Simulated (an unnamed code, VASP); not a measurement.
**Two plane-wave programs on Al3GaAs4**

File INCAR:

```
SYSTEM = Al3GaAs4
PREC = Accurate ; ENCUT = 520
EDIFF = 1E-6 ; ISMEAR = -1
SIGMA = 0.02 ; LREAL = .FALSE.
LASPH = .TRUE. ; NELM = 60
ALGO = Normal ; ISIF = 2
LWAVE = .FALSE. ; LCHARG = .FALSE.
GGA = PE ; NBANDS = 31
```

KPOINTS

```
Automatic mesh
0
G
  6 4 4
  0 0 0
```

POSCAR

```
Al3GaAs4
1.0
    4.0161484720      0.0000000000      0.0000000000
    0.0000000000      8.0282496333      0.0000000000
    0.0000000000      0.0000000000      5.6710988582
Al As Ga
3 4 1
Direct
    0.0000000000      0.7497988411      0.0000362120
    0.5000000000      0.0000000000      0.5005636556
    0.0000000000      0.2502011589      0.0000362120
    0.5000000000      0.7501811597      0.2495383796
    0.0000000000      0.0000000000      0.7503419566
    0.5000000000      0.2498188403      0.2495383796
    0.0000000000      0.5000000000      0.7502534569
    0.5000000000      0.5000000000      0.4996917477
```

Input for the unnamed code:

```yaml
crystal:
  lattice:
    - [4.016148472, 0.0, 0.0]
    - [0.0, 8.0282496333, 0.0]
    - [0.0, 0.0, 5.6710988582]
  atoms:
    - { symbol: Al, position: [0.0, 0.7497988411, 3.6212e-05] }
    - { symbol: As, position: [0.5, 0.7501811597, 0.2495383796] }
    - { symbol: Al, position: [0.5, 0.0, 0.5005636556] }
    - { symbol: As, position: [0.0, 0.0, 0.7503419566] }
    - { symbol: Al, position: [0.0, 0.2502011589, 3.6212e-05] }
    - { symbol: As, position: [0.5, 0.2498188403, 0.2495383796] }
    - { symbol: Ga, position: [0.5, 0.5, 0.4996917477] }
    - { symbol: As, position: [0.0, 0.5, 0.7502534569] }
kpoints:
  mp_grid: { grid: [6, 4, 4] }
  band_path:
    path:
      - [[0.0, 0.0, 0.0], [0.5, 0.0, 0.0], [0.5, 0.5, 0.0], [0.0, 0.5, 0.0], [0.0, 0.0, 0.0], [0.0, 0.0, 0.5], [0.5, 0.0, 0.5], [0.5, 0.5, 0.5], [0.0, 0.5, 0.5], [0.0, 0.0, 0.5]]
      - [[0.5, 0.0, 0.0], [0.5, 0.0, 0.5]]
      - [[0.0, 0.5, 0.0], [0.0, 0.5, 0.5]]
      - [[0.5, 0.5, 0.0], [0.5, 0.5, 0.5]]
    npoints: 10
hamiltonian:
  xc: pbe
scf:
  occupations: { method: fermi_dirac, width: 0.02 }
  n_extra_bands: 6
output:
  forces: true
  stress: true
  eigenvalues: true
```

Alike in both runs: task single point; functional PBE; k mesh 6 × 4 × 4; occupations fermi-dirac, width 0.02 eV; no spin polarisation.

```csv
,VASP,unnamed code
version,VASP 6.6.1,unnamed code
potentials or method,"VASP PAW PBE potentials, release 64 (Al, As, Ga_d)","plane waves, PAW"
plane-wave cutoff (eV),520,420
valence electrons in the cell,42,82
```

|  | VASP | unnamed code | unnamed code less VASP |
| --- | --- | --- | --- |
| gap on the k mesh at the Fermi level (eV) | 1.45 | 1.46 | +0.008 |
| pressure (GPa) | 2.3 | 2.1 | -0.18 |
| rms of the force components (eV/Å) | 0.020 | 0.019 | -0.0011 |

VASP's potentials hold 42 valence electrons a cell and the unnamed code's 82, so a difference there can come from the potentials and not from the codes.

Run times:

|  | unnamed code | VASP |
| --- | --- | --- |
| wall time | 29 s | not given |
| run on | 2 threads | 1 core |
| processor | AMD EPYC 7R13 (Zen 3) | Intel Xeon Platinum 8559C (Emerald Rapids) |
| launch command | `dft run input.yaml --threads 2 --pin off --max-ram 29491MiB --backend cpu --events-out ev --progress --plain --runs-dir out` | `mpirun -np 1 vasp_std > vasp.out` |

Each run was timed once on a host shared with other jobs, which can slow it. A run may also have computed things that aren't shown. The unnamed code was a development build.
